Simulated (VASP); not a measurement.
# HfO2 (Fm-3m) in VASP: further runs

Runs on HfO2. Level: PBE. Tasks: single point.

Program: VASP 6.6.1. These are calculated values, not measurements. Logs are shortened: lines on timing, memory, paths and dates and some standing lists are left out, and cuts for length are marked.

### Step 1. The cell of the first run

It takes space group Fm-3m (No. 225, cubic). Conventional cell: a = 5.097 Å, b = 5.097 Å, c = 5.097 Å, α = 90.00°, β = 90.00°, γ = 90.00°. Hf (site symmetry m-3m) has 8 O at 2.21 Å within 2.9 Å. Within 2.9 Å of O (site symmetry -43m) lie 4 Hf at 2.21 Å and 6 O at 2.55 Å.

### Step 2. Single point, PBE

The input, INCAR:

```
SYSTEM = HfO2
  PREC = Accurate
  ENCUT = 600
  EDIFF = 1E-6
  ISMEAR = 0
  SIGMA = 0.1
  LREAL = .False.
  LASPH = .True.
  NELM = 120
  ALGO = Normal
  ISIF = 2
  LWAVE = .False.
  LCHARG = .False.
  GGA = PE
  NBANDS = 18
  GGA_COMPAT = .False.
```

The input, KPOINTS:

```
regular mesh
0
Gamma
  8 8 8
  0 0 0
```

The input, POSCAR:

```
HfO2
1.0
    0.0000000000      2.5482641019      2.5482641019
    2.5482641019      0.0000000000      2.5482641019
    2.5482641019      2.5482641019      0.0000000000
Hf O
1 2
Direct
    0.0000000000      0.0000000000      0.0000000000
    0.2500000000      0.2500000000      0.2500000000
    0.7500000000      0.7500000000      0.7500000000
```

Potentials or basis: VASP PAW PBE potentials, release 64 (Hf_pv, O).

Run with:

```
> cat potpaw_PBE.64/Hf_pv/POTCAR potpaw_PBE.64/O/POTCAR > POTCAR
> mpirun -np 1 vasp_std > vasp.out
```

OUTCAR:

```text
SYSTEM = HfO2
   PREC = Accurate
   ENCUT = 600
   EDIFF = 1E-6
   ISMEAR = 0
   LREAL = .False.
   LASPH = .True.
   NELM = 120
   ISIF = 2
   GGA = PE

 ion  position               nearest neighbor table
   1  0.000  0.000  0.000-   3 2.21   3 2.21   3 2.21   2 2.21   3 2.21   2 2.21   2 2.21   2 2.21

   2  0.250  0.250  0.250-   1 2.21   1 2.21   1 2.21   1 2.21
   3  0.750  0.750  0.750-   1 2.21   1 2.21   1 2.21   1 2.21

  LATTYP: Found a face centered cubic cell.
 ALAT       =     5.0965282038

  Lattice vectors:

 A1 = (   0.0000000000,   2.5482641019,   2.5482641019)
 A2 = (   2.5482641019,   0.0000000000,   2.5482641019)
 A3 = (   2.5482641019,   2.5482641019,   0.0000000000)

Analysis of symmetry for initial positions (statically):
=====================================================================
 Subroutine PRICEL returns:
 Original cell was already a primitive cell.

 Routine SETGRP: Setting up the symmetry group for a
 face centered cubic supercell.

 Subroutine GETGRP returns: Found 48 space group operations
 (whereof 48 operations were pure point group operations)
 out of a pool of 48 trial point group operations.

The static configuration has the point symmetry O_h .

Analysis of symmetry for dynamics (positions and initial velocities):
=====================================================================
 Subroutine PRICEL returns:
 Original cell was already a primitive cell.

 Routine SETGRP: Setting up the symmetry group for a
 face centered cubic supercell.

 Subroutine GETGRP returns: Found 48 space group operations
 (whereof 48 operations were pure point group operations)
 out of a pool of 48 trial point group operations.

The dynamic configuration has the point symmetry O_h .

 Subroutine INISYM returns: Found 48 space group operations
 (whereof 48 operations are pure point group operations),
 and found     1 'primitive' translations

----------------------------------------------------------------------------------------

                                     Primitive cell

  volume of cell :      33.0951

  direct lattice vectors                    reciprocal lattice vectors
     0.000000000  2.548264102  2.548264102    -0.196212002  0.196212002  0.196212002
     2.548264102  0.000000000  2.548264102     0.196212002 -0.196212002  0.196212002
     2.548264102  2.548264102  0.000000000     0.196212002  0.196212002 -0.196212002

  length of vectors
     3.603789653  3.603789653  3.603789653     0.339849156  0.339849156  0.339849156
[... 83 lines left out ...]
   EDIFF  = 0.1E-05   stopping-criterion for ELM
   LREAL  =      F    real-space projection
   EDIFFG = 0.1E-04   stopping-criterion for IOM
   NSW    =      0    number of steps for IOM
   IBRION =     -1    ionic relax: 0-MD 1-quasi-New 2-CG
   NFREE  =      0    steps in history (QN), initial steepest desc. (CG)
   ISIF   =      2    stress and relaxation
   ISYM   =      2    0-nonsym 1-usesym 2-fastsym
   POTIM  = 0.5000    time-step for ionic-motion
   TEBEG  =    0.0;   TEEND  =   0.0 temperature during run
   PSTRESS=    0.0 pullay stress
   NELECT =      22.0000    total number of electrons
   NUPDOWN=      -1.0000    fix difference up-down
   EMIN   =  10.00;   EMAX   =-10.00  energy-range for DOS
   EFERMI =   0.00;   METHOD = LEGACY
   ISMEAR =     0;   SIGMA  =   0.10  broadening in eV -4-tet -1-fermi 0-gaus
   EFERMI_NEDOS =   21; number of points for ismear=-14 and -15
   IALGO  =     38    algorithm
   IMIX   =      4    mixing-type and parameters
     AMIX     =   0.40;   BMIX     =  1.00
     AMIX_MAG =   1.60;   BMIX_MAG =  1.00
  volume/ion in A,a.u.               =      11.03        74.45
  Fermi-wavevector in a.u.,A,eV,Ry     =   1.428767  2.699977 27.774579  2.041374
  Thomas-Fermi vector in A             =   2.548793
   LORBIT       =      0    0 simple, 1 ext, 2 COOP (PROOUT), +10 PAW based schemes
   GGA     = PE    functional components
   LHFCALC =     F    Hartree Fock is set to
   AEXX    =    0.0000 exact exchange contribution
   IVDW    =     0    specifies the selected vdW correction
   LEPSILON=     F    determine dielectric tensor
   LRPA    =     F    only Hartree local field effects (RPA)
 non-spin polarized calculation
 Gauss-broadening in eV      SIGMA  =   0.10
  energy-cutoff  :      600.00
  volume of cell :       33.10
 maximum number of plane-waves:      1124
 NGX is ok and might be reduce to    30
   NGX = 15   NGY = 15   NGZ = 15

 number of electron      21.9999994 magnetization

 Free energy of the ion-electron system (eV)
  ---------------------------------------------------
  ext. energy  EPLUGINS =         0.00000000
  ---------------------------------------------------
  free energy    TOTEN  =       -30.24908427 eV

  energy without entropy =      -30.24908427  energy(sigma->0) =      -30.24908427

 E-fermi :   4.5513     XC(G=0): -11.7548

 val. band max:        4.1437690180   @ k =   0.5000   0.5000   0.0000
 cond. band min:       7.9042494758   @ k =   0.5000   0.5000   0.0000
 fundamental gap:      3.7604804578
 Fermi energy:         4.5512695486

 k-point     1 :       0.0000    0.0000    0.0000
  band No.  band energies     occupation
      1     -25.6150      2.00000
      2     -25.6150      2.00000
      3     -25.6150      2.00000
      4     -14.4902      2.00000
      5     -11.5363      2.00000
      6      -1.1028      2.00000
[... 481 lines left out ...]
      5     -12.4197      2.00000
      6      -0.6055      2.00000
[... 10 lines left out ...]
     17      15.0350      0.00000
     18      16.9829      0.00000

 [... further k-points ...]

------------------------ aborting loop because EDIFF is reached ----------------------------------------

  FORCE on cell =-STRESS in cart. coord.  units (eV):
  Direction    XX          YY          ZZ          XY          YZ          ZX
  --------------------------------------------------------------------------------------
  -------------------------------------------------------------------------------------
  Total       -0.7676944     -0.7676944     -0.7676944      0.0000000      0.0000000     -0.0000000
  in kB      -37.1651271    -37.1651271    -37.1651271      0.0000000      0.0000000     -0.0000000
  external PRESSURE =     -37.1651271 kB  Pullay stress =       0.0000000 kB

 VOLUME and BASIS-vectors are now :
 -----------------------------------------------------------------------------
  energy-cutoff  :      600.00
  volume of cell :       33.10
      direct lattice vectors                 reciprocal lattice vectors
     0.000000000  2.548264102  2.548264102    -0.196212002  0.196212002  0.196212002
     2.548264102  0.000000000  2.548264102     0.196212002 -0.196212002  0.196212002
     2.548264102  2.548264102  0.000000000     0.196212002  0.196212002 -0.196212002

 POSITION                                       TOTAL-FORCE (eV/Angst)
 -----------------------------------------------------------------------------------
      0.00000      0.00000      0.00000         0.000000      0.000000     -0.000000
      1.27413      1.27413      1.27413        -0.000000     -0.000000      0.000000
      3.82240      3.82240      3.82240         0.000000      0.000000     -0.000000
 -----------------------------------------------------------------------------------
    total drift:                                0.000000     -0.000000      0.000000

  FREE ENERGIE OF THE ION-ELECTRON SYSTEM (eV)
  ---------------------------------------------------
  free  energy   TOTEN  =       -30.2490842676 eV

  energy  without entropy=      -30.2490842675  energy(sigma->0) =      -30.24908427
```

stdout:

```text
POSCAR found type information on POSCAR HfO
 POSCAR found :  2 types and       3 ions
 scaLAPACK will be used
 LDA part: xc-table for (Slater+PW92), standard interpolation
 POSCAR, INCAR and KPOINTS ok, starting setup
 FFT: planning ... GRIDC
 FFT: planning ... GRID_SOFT
 FFT: planning ... GRID
 WAVECAR not read
 entering main loop
```

Run time: 28 s. Hardware: 1 thread of Intel Xeon 8481C, shared host; peak memory 0.18 GiB.

What came out:

| Quantity | Value |
| --- | --- |
| Free energy | -30.2491 eV |
| Pressure | -3.7 GPa |
| Band gap on the k mesh | 3.76 eV |

Caveat: the cell stands under tension; spin-orbit coupling is left out, which moves the levels of the heavy elements. A k mesh can miss the band edges.

### Step 3. Single point, PBE

The input, INCAR:

```
PREC = Accurate
ENCUT = 600
EDIFF = 1E-6
ISMEAR = 0
SIGMA = 0.02
LREAL = F
LASPH = T
NELM = 120
ALGO = Normal
ISIF = 2
LWAVE = F
LCHARG = T
GGA = PE
LELF = T
LVHAR = T
NBANDS = 18
GGA_COMPAT = F
```

The input, KPOINTS:

```
Automatic mesh
0
Gamma
  8 8 8
```

The input, POSCAR:

```
HfO2
1.0
    0.0000000000      2.5490413286      2.5490413286
    2.5490413286      0.0000000000      2.5490413286
    2.5490413286      2.5490413286      0.0000000000
Hf O
1 2
Direct
    0.0000000000      0.0000000000      0.0000000000
    0.2500000000      0.2500000000      0.2500000000
    0.7500000000      0.7500000000      0.7500000000
```

Potentials or basis: VASP PAW PBE potentials, release 64 (Hf_pv, O).

Run with:

```
> cat potpaw_PBE.64/Hf_pv/POTCAR potpaw_PBE.64/O/POTCAR > POTCAR
> mpirun -np 1 vasp_std > vasp.out
```

Wall time 24 s (1 thread of Intel Xeon 8481C, shared host); peak memory 0.18 GiB.

The run converged. Its results:

```yaml
Free_energy: -30.2486 eV
Pressure: -3.9 GPa
Band_gap_on_the_k_mesh: 3.76 eV
```

Levels at points of the mesh, in eV from the valence-band top:
```csv
k point,band 7,band 8,band 9,band 10,band 11,band 12,band 13,band 14,band 15,band 16
"(0.00, 0.00, 0.00)",-5.24,-5.24,-0.60,-0.60,-0.60,3.84,3.84,5.71,10.21,10.21
"(0.50, 0.00, 0.00)",-4.22,-3.02,-2.69,-1.81,-1.81,4.55,4.55,6.83,9.01,9.20
"(0.50, 0.50, 0.00)",-3.42,-3.42,-1.50,-1.50,0.00,3.76,5.42,6.48,8.01,8.01
```

Caveat: the cell stands under tension; spin-orbit coupling is left out, which moves the levels of the heavy elements. A k mesh can miss the band edges.
